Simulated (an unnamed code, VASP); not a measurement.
## W in VASP and in the unnamed code

```
W
1.0
     0.00000   -1.99913   -1.99913
     0.00000    1.99913   -1.99913
     3.99825    0.00000    0.00000
W
2
Direct
  0.53031 0.46969 0.49320
  0.96969 0.03031 0.00680
```

Change from the starting cell: mode 4 frozen in at -0.121 Å and mode 6 at -0.027 Å (largest displacements).

Alike in both runs: task single point; functional PBEsol; k mesh 16 × 16 × 12; occupations gaussian, width 0.15 eV; no spin polarisation.

|  | VASP | unnamed code |
| --- | --- | --- |
| version | VASP 6.6.1 | unnamed code |
| potentials or method | VASP PAW PBE potentials, release 64 (W_sv) | scalar-relativistic, plane waves, PAW |
| plane-wave cutoff (eV) | 520 | 420 |
| valence electrons in the cell | 28 | 28 |

The unnamed code gave:

```
gap on the k mesh at the Fermi level (eV)                     : none
pressure (GPa)                                                : 3.8
traceless stress, the component that is largest in VASP (GPa) : -4.37
rms of the force components (eV/Å)                            : 0.647
```

What did VASP give for the same quantities?

gap on the k mesh at the Fermi level (eV): none; pressure (GPa): 4.4; traceless stress, the component that is largest in VASP (GPa): -4.39; rms of the force components (eV/Å): 0.655.

VASP's potentials were made for PBE, not for PBEsol, and the unnamed code warns of the same on its side. Atom by atom the forces differ by 0.009 eV/Å (rms over components). A gap of «none» marks a metal or a gap that the smearing closes.

Neither program's run includes spin-orbit coupling.

Run times:

- unnamed code: 21 s of wall time on 2 threads of an Arm Neoverse N1, started by `dft run input.yaml --threads 2 --pin off --max-ram 4096MiB --backend cpu --events-out ev --progress --plain --runs-dir out`.

Each run was timed once on a shared host, so it is rough. A run may also have computed things that aren't shown. The unnamed code was a development build. These times show the scale of the cost.
